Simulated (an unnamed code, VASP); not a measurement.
## One calculation of C, two programs

```
C
1.0
     1.19239   -2.06528    0.00000
     1.19239    2.06528    0.00000
     0.00000    0.00000    5.65596
C
6
Direct
  0.00000 0.50000 0.33333
  0.50000 0.00000 0.66667
  0.50000 0.00000 0.16667
  0.00000 0.50000 0.83333
  0.00000 0.00000 0.50000
  0.50000 0.50000 0.00000
```

Alike in both runs: task relaxation of cell and atoms; functional PBE; k mesh 12 × 12 × 4; occupations gaussian, width 0.1 eV; no spin polarisation.

|  | VASP | unnamed code |
| --- | --- | --- |
| version | VASP 6.6.1 | unnamed code |
| potentials or method | VASP PAW PBE potentials, release 64 (C), cutoff 600 eV | scalar-relativistic, plane waves, PAW |
| valence electrons in the cell | 24 | 24 |

|  | VASP | unnamed code | unnamed code less VASP |
| --- | --- | --- | --- |
| gap on the k mesh at the Fermi level, each at its own relaxed structure (eV) | 0.84 | 0.85 | +0.006 |
| relaxed volume (Å³/atom) | 5.55 | 5.54 | -0.014 |
| relaxed cell length with the largest relative difference (Å) | 2.618 | 2.615 | -0.0029 |

Noted on VASP's run: the volume moved by over 15 %.

Time and hardware:

|  | VASP | unnamed code |
| --- | --- | --- |
| wall time | not given | 33 s |
| run on | 1 core | 1 thread |
| processor | Intel Xeon 6975P-C (Granite Rapids) | Arm Neoverse V2 |
| launch command | `mpirun -np 1 vasp_std > vasp.out` | `dft run input.yaml --threads 1 --pin off --max-ram 2560MiB --backend cpu --events-out ev --progress --plain --runs-dir out` |

Each time is that of a single run on a host shared with other jobs, which can slow it. The unnamed code's time covers its whole relaxation, of 9 steps. The unnamed code was a development build. These times show the scale of the cost.
